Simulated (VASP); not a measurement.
# Zr3O5 in VASP: single point with PBE

Aim: the single point of Zr3O5 with PBE.

Program: VASP 6.6.1. These are calculated values, not measurements. Logs are shortened: lines on timing, memory, paths and dates and some standing lists are left out, and cuts for length are marked.

## 1. The cell of the first run

The cell holds a slab with vacuum, 8 atoms: a = 3.617 Å, b = 3.617 Å, c = 25.764 Å, α = 90.00°, β = 90.00°, γ = 120.00°.

## 2. Single point, PBE

File INCAR:

```
PREC = Accurate ; ENCUT = 520
EDIFF = 1E-6 ; ISMEAR = 0
SIGMA = 0.05 ; LREAL = F
LASPH = T ; NELM = 120
ALGO = Normal ; ISIF = 2
LWAVE = F ; LCHARG = F
LDIPOL = T ; IDIPOL = 3
DIPOL = 0.5 0.5 0.359 ; GGA = PE
NBANDS = 43 ; GGA_COMPAT = F
NELMDL = -8
```

File KPOINTS:

```
Automatic mesh
0
Gamma
  12 12 1
```

File POSCAR:

```
Zr3O5
1.0
    3.6174699773      0.0000000000      0.0000000000
   -1.8087349886      3.1328208978      0.0000000000
    0.0000000000      0.0000000000     25.7640115577
O Zr
5 3
Direct
    1.0000000000      0.0000000000      0.2331052194
    0.3333333333      0.6666666667      0.2926430782
    0.6666666667      0.3333333333      0.3472448840
    1.0000000000      1.0000000000      0.4050275225
    0.3333333333      0.6666666667      0.4660212160
    0.6666666667      0.3333333333      0.2637368332
    0.3333333333      0.6666666667      0.3758657854
    0.0000000000      0.0000000000      0.4877072483
```

Potentials or basis: VASP PAW PBE potentials, release 64 (O, Zr_sv).

Started as:

```console
> cat potpaw_PBE.64/O/POTCAR potpaw_PBE.64/Zr_sv/POTCAR > POTCAR
> mpirun -np 1 vasp_std > vasp.out
```

OUTCAR:

```text
PREC = Accurate
   ENCUT = 520
   EDIFF = 1E-6
   ISMEAR = 0
   LREAL = F
   LASPH = T
   NELM = 120
   ISIF = 2
   GGA = PE
   NELMDL = -8

 ion  position               nearest neighbor table
   1  0.000  0.000  0.233-   6 2.23   6 2.23   6 2.23
   2  0.333  0.667  0.293-   7 2.14   6 2.22   6 2.22   6 2.22
   3  0.667  0.333  0.347-   6 2.15   7 2.21   7 2.21   7 2.21
   4  0.000  0.000  0.405-   8 2.13   7 2.22   7 2.22   7 2.22
   5  0.333  0.667  0.466-   8 2.16   8 2.16   8 2.16   7 2.32
   6  0.667  0.333  0.264-   3 2.15   2 2.22   2 2.22   2 2.22   1 2.23   1 2.23   1 2.23   7 3.56
                             7 3.56   7 3.56
   7  0.333  0.667  0.376-   2 2.14   3 2.21   3 2.21   3 2.21   4 2.22   4 2.22   4 2.22   5 2.32
                             8 3.56   8 3.56   8 3.56   6 3.56   6 3.56   6 3.56
   8  0.000  0.000  0.488-   4 2.13   5 2.16   5 2.16   5 2.16   7 3.56   7 3.56   7 3.56

  LATTYP: Found a hexagonal cell.
 ALAT       =     3.6174699773
 C/A-ratio  =     7.1221079150

  Lattice vectors:

 A1 = (   3.6174699773,   0.0000000000,   0.0000000000)
 A2 = (  -1.8087349886,   3.1328208978,   0.0000000000)
 A3 = (   0.0000000000,   0.0000000000,  25.7640115577)

Analysis of symmetry for initial positions (statically):
=====================================================================
 Subroutine PRICEL returns:
 Original cell was already a primitive cell.

 Routine SETGRP: Setting up the symmetry group for a
 hexagonal supercell.

 Subroutine GETGRP returns: Found  6 space group operations
 (whereof  6 operations were pure point group operations)
 out of a pool of 24 trial point group operations.

The static configuration has the point symmetry C_3v.

Analysis of symmetry for dynamics (positions and initial velocities):
=====================================================================
 Subroutine PRICEL returns:
 Original cell was already a primitive cell.

 Routine SETGRP: Setting up the symmetry group for a
 hexagonal supercell.

 Subroutine GETGRP returns: Found  6 space group operations
 (whereof  6 operations were pure point group operations)
 out of a pool of 24 trial point group operations.

The dynamic configuration has the point symmetry C_3v.

 Subroutine INISYM returns: Found  6 space group operations
 (whereof  6 operations are pure point group operations),
 and found     1 'primitive' translations

----------------------------------------------------------------------------------------

                                     Primitive cell

  volume of cell :     291.9806

  direct lattice vectors                    reciprocal lattice vectors
     3.617469977  0.000000000  0.000000000     0.276436296  0.159600570  0.000000000
    -1.808734989  3.132820898  0.000000000     0.000000000  0.319201139  0.000000000
     0.000000000  0.000000000 25.764011558     0.000000000  0.000000000  0.038813831

  length of vectors
     3.617469977  3.617469977 25.764011558     0.319201139  0.319201139  0.038813831

  position of ions in fractional coordinates (direct lattice)
     0.000000000  0.000000000  0.233105219
     0.333333333  0.666666667  0.292643078
     0.666666667  0.333333333  0.347244884
     0.000000000  0.000000000  0.405027522
     0.333333333  0.666666667  0.466021216
     0.666666667  0.333333333  0.263736833
     0.333333333  0.666666667  0.375865785
     0.000000000  0.000000000  0.487707248

  ion indices of the primitive-cell ions
   primitive index   ion index
                 1           1
                 2           2
                 3           3
                 4           4
                 5           5
                 6           6
                 7           7
                 8           8

----------------------------------------------------------------------------------------

 KPOINTS: Automatic mesh

Automatic generation of k-mesh.
 Grid dimensions read from file:
 generate k-points for:   12   12    1

 Generating k-lattice:

  Cartesian coordinates                     Fractional coordinates (reciprocal lattice)
     0.023036358  0.013300047  0.000000000     0.083333333  0.000000000  0.000000000
     0.000000000  0.026600095  0.000000000     0.000000000  0.083333333  0.000000000
     0.000000000  0.000000000  0.038813831     0.000000000  0.000000000  1.000000000

  Length of vectors
     0.026600095  0.026600095  0.038813831

  Shift w.r.t. Gamma in fractional coordinates (k-lattice)
     0.000000000  0.000000000  0.000000000

 Subroutine IBZKPT returns following result:
 ===========================================

 Found     19 irreducible k-points:

 Following reciprocal coordinates:
            Coordinates               Weight
  0.000000  0.000000  0.000000      1.000000
  0.083333  0.000000  0.000000      6.000000
  0.166667  0.000000  0.000000      6.000000
  0.250000  0.000000  0.000000      6.000000
  0.333333 -0.000000  0.000000      6.000000
  0.416667  0.000000  0.000000      6.000000
[... 11 lines left out ...]
  0.333333  0.250000  0.000000     12.000000
  0.333333  0.333333  0.000000      2.000000
   k-points           NKPTS =     19   k-points in BZ     NKDIM =     19   number of bands    NBANDS=     43
   number of dos      NEDOS =    301   number of ions     NIONS =      8
   total plane-waves  NPLWV = 150528
   dimension x,y,z NGX =    28 NGY =   28 NGZ =  192
   dimension x,y,z NGXF=    56 NGYF=   56 NGZF=  384
   ions per type =               5   3
   NGX,Y,Z   is equivalent  to a cutoff of  12.87, 12.87, 12.39 a.u.
   NGXF,Y,Z  is equivalent  to a cutoff of  25.74, 25.74, 24.78 a.u.
 SYSTEM =  unknown system
   PREC   = accura    normal or accurate (medium, high low for compatibility)
   ISTART =      0    job   : 0-new  1-cont  2-samecut
   ICHARG =      2    charge: 1-file 2-atom 10-const
   ISPIN  =      1    spin polarized calculation?
   LNONCOLLINEAR =      F non collinear calculations
   LSORBIT =      F    spin-orbit coupling
   LASPH  =      T    aspherical Exc in radial PAW
   ENCUT  =  520.0 eV  38.22 Ry    6.18 a.u.   6.73  6.73 47.90*2*pi/ulx,y,z
   NELM   =    120;   NELMIN=  2; NELMDL= -8     # of ELM steps
   EDIFF  = 0.1E-05   stopping-criterion for ELM
   LREAL  =      F    real-space projection
   EDIFFG = 0.1E-04   stopping-criterion for IOM
   NSW    =      0    number of steps for IOM
   IBRION =     -1    ionic relax: 0-MD 1-quasi-New 2-CG
   NFREE  =      0    steps in history (QN), initial steepest desc. (CG)
   ISIF   =      2    stress and relaxation
   ISYM   =      2    0-nonsym 1-usesym 2-fastsym
   POTIM  = 0.5000    time-step for ionic-motion
   TEBEG  =    0.0;   TEEND  =   0.0 temperature during run
   PSTRESS=    0.0 pullay stress
   NELECT =      66.0000    total number of electrons
   NUPDOWN=      -1.0000    fix difference up-down
   EMIN   =  10.00;   EMAX   =-10.00  energy-range for DOS
   EFERMI =   0.00;   METHOD = LEGACY
   ISMEAR =     0;   SIGMA  =   0.05  broadening in eV -4-tet -1-fermi 0-gaus
   EFERMI_NEDOS =   21; number of points for ismear=-14 and -15
   IALGO  =     38    algorithm
   IMIX   =      4    mixing-type and parameters
     AMIX     =   0.40;   BMIX     =  1.00
     AMIX_MAG =   1.60;   BMIX_MAG =  1.00
  volume/ion in A,a.u.               =      36.50       246.30
  Fermi-wavevector in a.u.,A,eV,Ry     =   0.997252  1.884533 13.531145  0.994511
  Thomas-Fermi vector in A             =   2.129395
   LORBIT       =      0    0 simple, 1 ext, 2 COOP (PROOUT), +10 PAW based schemes
   GGA     = PE    functional components
   LHFCALC =     F    Hartree Fock is set to
   AEXX    =    0.0000 exact exchange contribution
   IVDW    =     0    specifies the selected vdW correction
   LEPSILON=     F    determine dielectric tensor
   LRPA    =     F    only Hartree local field effects (RPA)
 non-spin polarized calculation
 Gauss-broadening in eV      SIGMA  =   0.05
  energy-cutoff  :      520.00
  volume of cell :      291.98
 maximum number of plane-waves:      7895
 NGX is ok and might be reduce to    28
   NGX = 13   NGY = 13   NGZ = 95

 dipolmoment           0.000000      0.000000     -0.052415 electrons x Angstroem

 number of electron      66.0000014 magnetization

 dipolmoment           0.000000      0.000000      0.080776 electrons x Angstroem

 Free energy of the ion-electron system (eV)
  ---------------------------------------------------
  ext. energy  EPLUGINS =         0.00000000
  ---------------------------------------------------
  free energy    TOTEN  =       -73.48337516 eV

  energy without entropy =      -73.48262365  energy(sigma->0) =      -73.48299941

 E-fermi :   0.8564     XC(G=0):  -4.5388

 val. band max:        0.8039627172   @ k =   0.1667   0.1667   0.0000
 cond. band min:       0.8910094114   @ k =   0.0000   0.0000   0.0000
 fundamental gap:      0.0870466942
 Fermi energy:         0.8564022735

 k-point     1 :       0.0000    0.0000    0.0000
  band No.  band energies     occupation
      1     -50.7492      2.00000
      2     -50.7041      2.00000
      3     -49.8251      2.00000
      4     -29.1266      2.00000
      5     -28.7503      2.00000
      6     -28.6436      2.00000
[... 35 lines left out ...]
     42       3.6136      0.00000
     43       4.4007      0.00000

 k-point     2 :       0.0833    0.0000    0.0000
  band No.  band energies     occupation
      1     -50.7470      2.00000
      2     -50.7025      2.00000
      3     -49.8234      2.00000
      4     -29.1173      2.00000
      5     -28.7670      2.00000
      6     -28.6664      2.00000
[... 774 lines left out ...]
 k-point    19 :       0.3333    0.3333    0.0000
  band No.  band energies     occupation
      1     -50.7118      2.00000
      2     -50.6778      2.00000
      3     -49.7959      2.00000
      4     -29.0714      2.00000
      5     -29.0188      2.00000
      6     -28.9767      2.00000
[... 35 lines left out ...]
     42       3.7016      0.00000
     43       3.9239      0.00000

------------------------ aborting loop because EDIFF is reached ----------------------------------------

 vacuum level on the upper side and lower side of the slab       (xc-potential included)         0.478        -0.801

  FORCE on cell =-STRESS in cart. coord.  units (eV):
  Direction    XX          YY          ZZ          XY          YZ          ZX
  --------------------------------------------------------------------------------------
  -------------------------------------------------------------------------------------
  Total       -4.7553960     -4.7553960      0.1237184     -0.0000000      0.0000000     -0.0000000
  in kB      -26.0941574    -26.0941574      0.6788766     -0.0000000      0.0000000     -0.0000000
  external PRESSURE =     -17.1698128 kB  Pullay stress =       0.0000000 kB

 VOLUME and BASIS-vectors are now :
 -----------------------------------------------------------------------------
  energy-cutoff  :      520.00
  volume of cell :      291.98
      direct lattice vectors                 reciprocal lattice vectors
     3.617469977  0.000000000  0.000000000     0.276436296  0.159600570  0.000000000
    -1.808734989  3.132820898  0.000000000     0.000000000  0.319201139  0.000000000
     0.000000000  0.000000000 25.764011558     0.000000000  0.000000000  0.038813831

 POSITION                                       TOTAL-FORCE (eV/Angst)
 -----------------------------------------------------------------------------------
      0.00000      0.00000      6.00573         0.000000      0.000000     -0.010579
     -0.00000      2.08855      7.53966         0.000000     -0.000000     -0.005572
      1.80873      1.04427      8.94642         0.000000      0.000000      0.007280
      0.00000      0.00000     10.43513         0.000000      0.000000     -0.003601
     -0.00000      2.08855     12.00658        -0.000000      0.000000     -0.003081
      1.80873      1.04427      6.79492        -0.000000      0.000000     -0.036450
     -0.00000      2.08855      9.68381        -0.000000     -0.000000      0.011610
      0.00000      0.00000     12.56530        -0.000000     -0.000000      0.040393
 -----------------------------------------------------------------------------------
    total drift:                               -0.000001      0.000001      0.000564

  FREE ENERGIE OF THE ION-ELECTRON SYSTEM (eV)
  ---------------------------------------------------
  free  energy   TOTEN  =       -73.4833751628 eV

  energy  without entropy=      -73.4826236476  energy(sigma->0) =      -73.48299941

 vacuum level on the upper side and lower side of the slab         5.265         3.967
```

Run time: 10 min. Hardware: 1 thread of Intel Xeon Platinum 8375C at 2.90GHz (Ice Lake), shared host; peak memory 0.49 GiB.

What came out:

* Free energy: -73.4834 eV
* Largest force: 0.040 eV/Å
* Band gap on the k mesh: 0.09 eV (least direct gap 0.40 eV)

Forces on the atoms (eV/Å):
```
O    0.000  0.000 -0.011
O    0.000  0.000 -0.006
O    0.000  0.000  0.007
O    0.000  0.000 -0.004
O    0.000  0.000 -0.003
Zr   0.000  0.000 -0.036
Zr   0.000  0.000  0.012
Zr   0.000  0.000  0.040
```
